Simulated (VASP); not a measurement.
Here is a VASP 6.6.1 calculation.

The input INCAR:

```
PREC = Accurate
ENCUT = 520
EDIFF = 1E-7
ISMEAR = -1
SIGMA = 0.08
LREAL = False
LASPH = True
NELM = 100
ALGO = Normal
ISIF = 2
LWAVE = False
LCHARG = False
GGA = PE
NBANDS = 16
```

File KPOINTS:

```
regular mesh
0
Gamma
  15 15 8
```

POSCAR

```
Co
1.0
    2.5883391615      0.0000000000      0.0000000000
   -1.2941695808      2.2415674674      0.0000000000
    0.0000000000      0.0000000000      4.2012768419
Co
2
Direct
    0.3333333333      0.6666666667      0.2500000000
    0.6666666667      0.3333333333      0.7500000000
```

Potentials or basis: VASP PAW PBE potentials, release 64 (Co).

Launch:

```sh
$ cat potpaw_PBE.64/Co/POTCAR > POTCAR
$ mpirun -np 1 vasp_std > vasp.out
```

(1) What does it give for the band gap on the k mesh?

(2) Estimate the pressure.

Answers

(1) zero (band 9 reaches 8.79 eV, above the bottom of band 10 at 7.60 eV).

(2) -27.7 GPa.

Caveat: the run has no spin polarisation.

Run time: the PBE single point behind this (2 atoms in its input) took 32 s (wall time) on one MPI rank of Intel Xeon 6975P-C. The host was shared, so the time is rough.
